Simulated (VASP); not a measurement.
# Cd16Te13Se3 (P1) in VASP: settings compared

Aim: see how the results for Cd16Te13Se3 move with the level of theory and the settings. Levels: HSE06, PBEsol. Tasks: single point, relaxation of volume and atoms at fixed shape.

Program: VASP 6.6.1. These are calculated values, not measurements. Logs are shortened: lines on timing, memory, paths and dates and some standing lists are left out, and cuts for length are marked.

**1. The cell of the first run**

The typed cell holds 64 atoms: a = 12.825 Å, b = 12.825 Å, c = 12.825 Å, α = 90.00°, β = 90.00°, γ = 90.00°.

**2. Single point, HSE06**

The input, POSCAR:

```
Cd16Te13Se3
1.0
   12.8246370000      0.0000000000      0.0000000000
    0.0000000000     12.8246370000      0.0000000000
    0.0000000000      0.0000000000     12.8246370000
Cd Te Se
32 26 6
Direct
    0.0007810000      0.9994200000      0.0019010000
    0.0002820000      0.9980450000      0.4987170000
    0.0067370000      0.5077370000      0.0064330000
    0.0060910000      0.4954090000      0.4937250000
    0.4933570000      0.9913860000      0.0066880000
    0.5047620000      0.9935780000      0.4939580000
    0.4931580000      0.5071540000      0.9957280000
    0.5041750000      0.5079310000      0.5047040000
    0.2503100000      0.2499490000      0.0002250000
    0.2463800000      0.2574100000      0.4928780000
    0.2565100000      0.7435060000      0.0066450000
    0.2502610000      0.7499650000      0.4999550000
    0.7487500000      0.2517250000      0.0016230000
    0.7507070000      0.2499560000      0.5004100000
    0.7504100000      0.7503200000      0.0001560000
    0.7382550000      0.7485180000      0.4987400000
    0.2577310000      0.9925170000      0.2429340000
    0.2508560000      0.9983260000      0.7485860000
    0.2403260000      0.5017960000      0.2510290000
    0.2573690000      0.5076140000      0.7572890000
    0.7443800000      0.9924890000      0.2576270000
    0.7482630000      0.9983020000      0.7515870000
    0.7485950000      0.5019470000      0.2489980000
    0.7442340000      0.5076560000      0.7425470000
    0.0062610000      0.2547380000      0.2560720000
    0.0005730000      0.2533350000      0.7508990000
    0.0065360000      0.7423950000      0.2439180000
    0.0001190000      0.7498050000      0.7495310000
    0.4988430000      0.2525620000      0.2498240000
    0.4988810000      0.2492060000      0.7493430000
    0.4986960000      0.7605690000      0.2506530000
    0.4988630000      0.7377260000      0.7513790000
    0.1269580000      0.1243210000      0.1276430000
    0.1254750000      0.1269540000      0.6225830000
    0.1263950000      0.6225680000      0.6249010000
    0.6229000000      0.1208060000      0.1266870000
    0.6238300000      0.1225660000      0.6229370000
    0.6204590000      0.6284240000      0.1252340000
    0.3715150000      0.3793970000      0.1252650000
    0.3743240000      0.3786110000      0.6243110000
    0.3790050000      0.8709880000      0.6251330000
    0.8783710000      0.3768230000      0.1264410000
    0.8748870000      0.3782830000      0.6233140000
    0.8750460000      0.8729390000      0.1279280000
    0.8708880000      0.8720450000      0.6222910000
    0.3742990000      0.1228210000      0.3735110000
    0.3753290000      0.1220120000      0.8767760000
    0.3750330000      0.6259890000      0.3721720000
    0.8747360000      0.1243600000      0.3734500000
    0.8746590000      0.1250430000      0.8753460000
    0.8749800000      0.6257990000      0.3752540000
    0.8747060000      0.6236220000      0.8748550000
    0.1268550000      0.3794360000      0.8766340000
    0.1265190000      0.8729370000      0.3705790000
    0.1287060000      0.8705410000      0.8786650000
    0.6240810000      0.3773170000      0.3767940000
    0.6227570000      0.3792340000      0.8733690000
    0.6201260000      0.8708640000      0.8748480000
    0.1295290000      0.6251150000      0.1248360000
    0.6224430000      0.6276980000      0.6243190000
    0.3743670000      0.8691150000      0.1244470000
    0.3742460000      0.6278930000      0.8773320000
    0.1257070000      0.3771940000      0.3724730000
    0.6225370000      0.8712470000      0.3748110000
```

The input, INCAR.step1:

```
ALGO = Normal
EDIFF = 1E-5
ENCUT = 520
GGA = PE
ISIF = 2
ISMEAR = -1
LASPH = T
LCHARG = F
LREAL = Auto
LUSENCCL = F
LWAVE = T
NBANDS = 326
NELM = 100
PREC = Accurate
SIGMA = 0.05
```

The input, INCAR.step2:

```
ALGO = Normal
EDIFF = 1E-7
ENCUT = 520
GGA = PE
HFSCREEN = 0.2079
ISIF = 2
ISMEAR = -1
ISTART = 1
LASPH = T
LCHARG = F
LHFCALC = T
LREAL = Auto
LUSENCCL = F
LWAVE = F
NBANDS = 326
NELM = 100
PREC = Accurate
PRECFOCK = Fast
SIGMA = 0.05
```

The input, KPOINTS:

```
k-points
0
Gamma
  1 1 1
```

Potentials or basis: VASP PAW PBE potentials, release 64 (Cd, Te, Se).

Command:

```bash
> cat potpaw_PBE.64/Cd/POTCAR potpaw_PBE.64/Te/POTCAR potpaw_PBE.64/Se/POTCAR > POTCAR
> cp INCAR.step1 INCAR
> mpirun -np 1 vasp_gam > vasp.out
> cp INCAR.step2 INCAR
> mpirun -np 1 vasp_gam > vasp.out
```

OUTCAR:

```text
EDIFF = 1E-7
   ENCUT = 520
   GGA = PE
   HFSCREEN = 0.2079
   ISIF = 2
   ISMEAR = -1
   ISTART = 1
   LASPH = T
   LHFCALC = T
   LREAL = Auto
   NELM = 100
   PREC = Accurate
   PRECFOCK = Fast

 ion  position               nearest neighbor table
   1  0.001  0.999  0.002-  33 2.79  44 2.80  50 2.80  55 2.81
   2  0.000  0.998  0.499-  49 2.79  34 2.80  45 2.81  54 2.81
   3  0.007  0.508  0.006-  59 2.66  53 2.80  42 2.81  52 2.81
   4  0.006  0.495  0.494-  63 2.66  43 2.80  35 2.81  51 2.82
   5  0.493  0.991  0.007-  61 2.66  47 2.81  36 2.81  58 2.81
   6  0.505  0.994  0.494-  64 2.66  37 2.79  41 2.81  46 2.82
[... 56 lines left out ...]
  63  0.126  0.377  0.372-  25 2.65   4 2.66  10 2.67  19 2.67
  64  0.623  0.871  0.375-  31 2.66   6 2.66  21 2.67  16 2.68

  LATTYP: Found a simple cubic cell.
 ALAT       =    12.8246370000

  Lattice vectors:

 A1 = (  12.8246370000,   0.0000000000,   0.0000000000)
 A2 = (   0.0000000000,  12.8246370000,   0.0000000000)
 A3 = (   0.0000000000,   0.0000000000,  12.8246370000)

Analysis of symmetry for initial positions (statically):
=====================================================================
 Subroutine PRICEL returns:
 Original cell was already a primitive cell.

 Routine SETGRP: Setting up the symmetry group for a
 simple cubic supercell.

 Subroutine GETGRP returns: Found  1 space group operations
 (whereof  1 operations were pure point group operations)
 out of a pool of 48 trial point group operations.

The static configuration has the point symmetry C_1 .

Analysis of symmetry for dynamics (positions and initial velocities):
=====================================================================
 Subroutine PRICEL returns:
 Original cell was already a primitive cell.

 Routine SETGRP: Setting up the symmetry group for a
 simple cubic supercell.

 Subroutine GETGRP returns: Found  1 space group operations
 (whereof  1 operations were pure point group operations)
 out of a pool of 48 trial point group operations.

The dynamic configuration has the point symmetry C_1 .

 Subroutine INISYM returns: Found  1 space group operations
 (whereof  1 operations are pure point group operations),
 and found     1 'primitive' translations

----------------------------------------------------------------------------------------

                                     Primitive cell

  volume of cell :    2109.2849

  direct lattice vectors                    reciprocal lattice vectors
    12.824637000  0.000000000  0.000000000     0.077974917  0.000000000  0.000000000
     0.000000000 12.824637000  0.000000000     0.000000000  0.077974917  0.000000000
     0.000000000  0.000000000 12.824637000     0.000000000  0.000000000  0.077974917

  length of vectors
    12.824637000 12.824637000 12.824637000     0.077974917  0.077974917  0.077974917

  position of ions in fractional coordinates (direct lattice)
     0.000781000  0.999420000  0.001901000
     0.000282000  0.998045000  0.498717000
     0.006737000  0.507737000  0.006433000
     0.006091000  0.495409000  0.493725000
     0.493357000  0.991386000  0.006688000
     0.504762000  0.993578000  0.493958000
[... 56 lines left out ...]
     0.125707000  0.377194000  0.372473000
     0.622537000  0.871247000  0.374811000

  ion indices of the primitive-cell ions
   primitive index   ion index
                 1           1
                 2           2
                 3           3
                 4           4
                 5           5
                 6           6
[... 56 lines left out ...]
                63          63
                64          64

----------------------------------------------------------------------------------------

 KPOINTS: k-points

Automatic generation of k-mesh.
 Grid dimensions read from file:
 generate k-points for:    1    1    1

 Generating k-lattice:

  Cartesian coordinates                     Fractional coordinates (reciprocal lattice)
     0.077974917  0.000000000  0.000000000     1.000000000  0.000000000  0.000000000
     0.000000000  0.077974917  0.000000000     0.000000000  1.000000000  0.000000000
     0.000000000  0.000000000  0.077974917     0.000000000  0.000000000  1.000000000

  Length of vectors
     0.077974917  0.077974917  0.077974917

  Shift w.r.t. Gamma in fractional coordinates (k-lattice)
     0.000000000  0.000000000  0.000000000

 Subroutine IBZKPT returns following result:
 ===========================================

 Found      1 irreducible k-points:

 Following reciprocal coordinates:
            Coordinates               Weight
  0.000000  0.000000  0.000000      1.000000
   k-points           NKPTS =      1   k-points in BZ     NKDIM =      1   number of bands    NBANDS=    326
   number of dos      NEDOS =    301   number of ions     NIONS =     64
   total plane-waves  NPLWV = 884736
   dimension x,y,z NGX =    96 NGY =   96 NGZ =   96
   dimension x,y,z NGXF=   192 NGYF=  192 NGZF=  192
   ions per type =              32  26   6
   NGX,Y,Z   is equivalent  to a cutoff of  12.44, 12.44, 12.44 a.u.
   NGXF,Y,Z  is equivalent  to a cutoff of  24.89, 24.89, 24.89 a.u.
 SYSTEM =  unknown system
   PREC   = accura    normal or accurate (medium, high low for compatibility)
   ISTART =      1    job   : 0-new  1-cont  2-samecut
   ICHARG =      0    charge: 1-file 2-atom 10-const
   ISPIN  =      1    spin polarized calculation?
   LNONCOLLINEAR =      F non collinear calculations
   LSORBIT =      F    spin-orbit coupling
   LASPH  =      T    aspherical Exc in radial PAW
   ENCUT  =  520.0 eV  38.22 Ry    6.18 a.u.  23.85 23.85 23.85*2*pi/ulx,y,z
   NELM   =    100;   NELMIN=  2; NELMDL=  0     # of ELM steps
   EDIFF  = 0.1E-06   stopping-criterion for ELM
   LREAL  =      T    real-space projection
   EDIFFG = 0.1E-05   stopping-criterion for IOM
   NSW    =      0    number of steps for IOM
   IBRION =     -1    ionic relax: 0-MD 1-quasi-New 2-CG
   NFREE  =      0    steps in history (QN), initial steepest desc. (CG)
   ISIF   =      2    stress and relaxation
   ISYM   =      3    0-nonsym 1-usesym 2-fastsym
   POTIM  = 0.5000    time-step for ionic-motion
   TEBEG  =    0.0;   TEEND  =   0.0 temperature during run
   PSTRESS=    0.0 pullay stress
   NELECT =     576.0000    total number of electrons
   NUPDOWN=      -1.0000    fix difference up-down
   EMIN   =  10.00;   EMAX   =-10.00  energy-range for DOS
   EFERMI =   0.00;   METHOD = LEGACY
   ISMEAR =    -1;   SIGMA  =   0.05  broadening in eV -4-tet -1-fermi 0-gaus
   EFERMI_NEDOS =   21; number of points for ismear=-14 and -15
   IALGO  =     38    algorithm
   IMIX   =      1    mixing-type and parameters
     AMIX     =   0.40;   BMIX     =  1.00
     AMIX_MAG =   1.60;   BMIX_MAG =  1.00
  volume/ion in A,a.u.               =      32.96       222.41
  Fermi-wavevector in a.u.,A,eV,Ry     =   1.062113  2.007102 15.348505  1.128083
  Thomas-Fermi vector in A             =   2.197552
   LORBIT       =      0    0 simple, 1 ext, 2 COOP (PROOUT), +10 PAW based schemes
   GGA     = PE    functional components
   LHFCALC =     T    Hartree Fock is set to
   PRECFOCK=fast      Normal, Fast or Accurate (Low or Medium for compatibility)
   ENCUT4O =  -1.0   cutoff for four orbital integrals eV
   NKREDX  =     1    reduce k-point grid by
   NKREDY  =     1    reduce k-point grid by
   NKREDZ  =     1    reduce k-point grid by
   AEXX    =    0.2500 exact exchange contribution
   HFSCREEN=    0.2079 screening length (either q_TF or 0.3 A-1)
   HFSCREENC=   0.2079 screening length for correlation (either q_TF or 0.3 A-1)
   ENCUTFOCK=  -1.0 apply spherical cutoff to Coloumb kernel
   IVDW    =     0    specifies the selected vdW correction
   LEPSILON=     F    determine dielectric tensor
   LRPA    =     F    only Hartree local field effects (RPA)
 non-spin polarized calculation
  energy-cutoff  :      520.00
  volume of cell :     2109.28
 maximum number of plane-waves:     28334
 NGX is ok and might be reduce to    96

 number of electron     575.9999988 magnetization

 Free energy of the ion-electron system (eV)
  ---------------------------------------------------
  ext. energy  EPLUGINS =         0.00000000
  ---------------------------------------------------
  free energy    TOTEN  =      -195.82003610 eV

  energy without entropy =     -195.82003304  energy(sigma->0) =     -195.82003457

 E-fermi :   2.3814     XC(G=0):  -7.1930

 val. band max:        1.6466935726   @ k =   0.0000   0.0000   0.0000
 cond. band min:       3.0723200344   @ k =   0.0000   0.0000   0.0000
 fundamental gap:      1.4256264618
 Fermi energy:         2.3813858941

 k-point     1 :       0.0000    0.0000    0.0000
  band No.  band energies     occupation
      1     -12.1224      2.00000
      2     -12.0760      2.00000
      3     -12.0512      2.00000
      4     -12.0462      2.00000
      5     -12.0007      2.00000
      6     -11.9894      2.00000
[... 292 lines left out ...]
    299       5.2657      0.00000
    300       5.3756      0.00000
 [bands above 300 left out]

------------------------ aborting loop because EDIFF is reached ----------------------------------------

  FORCE on cell =-STRESS in cart. coord.  units (eV):
  Direction    XX          YY          ZZ          XY          YZ          ZX
  --------------------------------------------------------------------------------------
  -------------------------------------------------------------------------------------
  Total       22.9526079     22.7934282     22.9317150      0.8021161      0.7703881      0.7593982
  in kB       17.4344149     17.3135047     17.4185450      0.6092739      0.5851739      0.5768261
  external PRESSURE =      17.3888215 kB  Pullay stress =       0.0000000 kB

 VOLUME and BASIS-vectors are now :
 -----------------------------------------------------------------------------
  energy-cutoff  :      520.00
  volume of cell :     2109.28
      direct lattice vectors                 reciprocal lattice vectors
    12.824637000  0.000000000  0.000000000     0.077974917  0.000000000  0.000000000
     0.000000000 12.824637000  0.000000000     0.000000000  0.077974917  0.000000000
     0.000000000  0.000000000 12.824637000     0.000000000  0.000000000  0.077974917

 POSITION                                       TOTAL-FORCE (eV/Angst)
 -----------------------------------------------------------------------------------
      0.01002     12.81720      0.02438        -0.022440     -0.015724     -0.025716
      0.00362     12.79956      6.39586        -0.014521     -0.018811     -0.015455
      0.08640      6.51154      0.08250        -0.035091     -0.027443     -0.028785
      0.07811      6.35344      6.33184        -0.028479     -0.002760     -0.007192
      6.32712     12.71417      0.08577        -0.006306     -0.007239     -0.027734
      6.47339     12.74228      6.33483        -0.033537     -0.009411     -0.011881
[... 56 lines left out ...]
      1.61215      4.83738      4.77683         0.031451      0.032616      0.008822
      7.98381     11.17343      4.80682         0.022844      0.009969      0.021524
 -----------------------------------------------------------------------------------
    total drift:                               -0.005645      0.037007     -0.012586

  FREE ENERGIE OF THE ION-ELECTRON SYSTEM (eV)
  ---------------------------------------------------
  free  energy   TOTEN  =      -195.8200360989 eV

  energy  without entropy=     -195.8200330370  energy(sigma->0) =     -195.82003457
```

Wall time 28 min (1 × NVIDIA H100 80GB with 1 thread of Intel Xeon Platinum 8481C at 2.70GHz (Sapphire Rapids), shared host); peak memory 2.1 GiB.

Results:

| Quantity | Value |
| --- | --- |
| Free energy | -195.8200 eV |
| Pressure | 1.7 GPa |
| Largest force | 0.063 eV/Å |
| Band gap on the k mesh | 1.43 eV |

Forces in eV/Å, atoms in the order of the input:
```
Cd  -0.022 -0.016 -0.026
Cd  -0.015 -0.019 -0.015
Cd  -0.035 -0.027 -0.029
Cd  -0.028 -0.003 -0.007
Cd  -0.006 -0.007 -0.028
Cd  -0.034 -0.009 -0.012
Cd   0.001 -0.036 -0.010
Cd  -0.031 -0.032 -0.028
Cd  -0.020 -0.018 -0.022
Cd  -0.002 -0.029 -0.002
Cd  -0.032 -0.005 -0.032
Cd  -0.018 -0.019 -0.018
Cd  -0.020 -0.015 -0.014
Cd  -0.016 -0.020 -0.020
Cd  -0.012 -0.021 -0.020
Cd   0.004 -0.015 -0.017
Cd  -0.029 -0.009 -0.013
Cd  -0.028 -0.014 -0.025
Cd   0.004 -0.018 -0.012
Cd  -0.030 -0.034 -0.032
Cd  -0.007 -0.009 -0.031
Cd  -0.017 -0.019 -0.015
Cd  -0.012 -0.019 -0.021
Cd  -0.003 -0.028 -0.005
Cd  -0.032 -0.029 -0.031
Cd  -0.018 -0.020 -0.014
Cd  -0.031 -0.008 -0.011
Cd  -0.016 -0.007 -0.024
Cd  -0.013 -0.023 -0.022
Cd  -0.019 -0.013 -0.018
Cd  -0.019 -0.041 -0.018
Cd  -0.017 -0.005 -0.020
Te   0.012  0.014  0.032
Te   0.025  0.024  0.011
Te   0.022 -0.006  0.019
Te   0.020  0.015  0.020
Te   0.012  0.008  0.012
Te   0.000  0.018  0.024
Te   0.022  0.031  0.033
Te   0.004  0.019  0.006
Te   0.029  0.019  0.025
Te   0.025  0.008  0.013
Te   0.019  0.029  0.023
Te   0.019  0.021  0.033
Te   0.009  0.007  0.014
Te   0.016  0.018  0.028
Te   0.026  0.008  0.023
Te   0.018  0.007 -0.002
Te   0.017  0.013  0.009
Te   0.025  0.021  0.016
Te   0.011  0.028  0.038
Te   0.017  0.000  0.016
Te   0.011  0.025  0.011
Te   0.015  0.023  0.009
Te   0.026  0.003  0.028
Te   0.004  0.023  0.024
Te   0.020  0.019  0.021
Te   0.008  0.023  0.013
Se   0.038  0.028  0.010
Se   0.018  0.036  0.027
Se   0.012  0.011  0.017
Se   0.019  0.051  0.032
Se   0.031  0.033  0.009
Se   0.023  0.010  0.022
```

Stress tensor (GPa, compression positive):
```
1.74 0.06 0.06
0.06 1.73 0.06
0.06 0.06 1.74
```

Caveat: the k points lie up to 0.49 Å⁻¹ apart; the PAW data sets were made with another functional, which shifts forces and pressure a little; spin-orbit coupling is left out, which moves the levels of the heavy elements. A k mesh can miss the band edges.

(Part 1 of 2 ends here.)
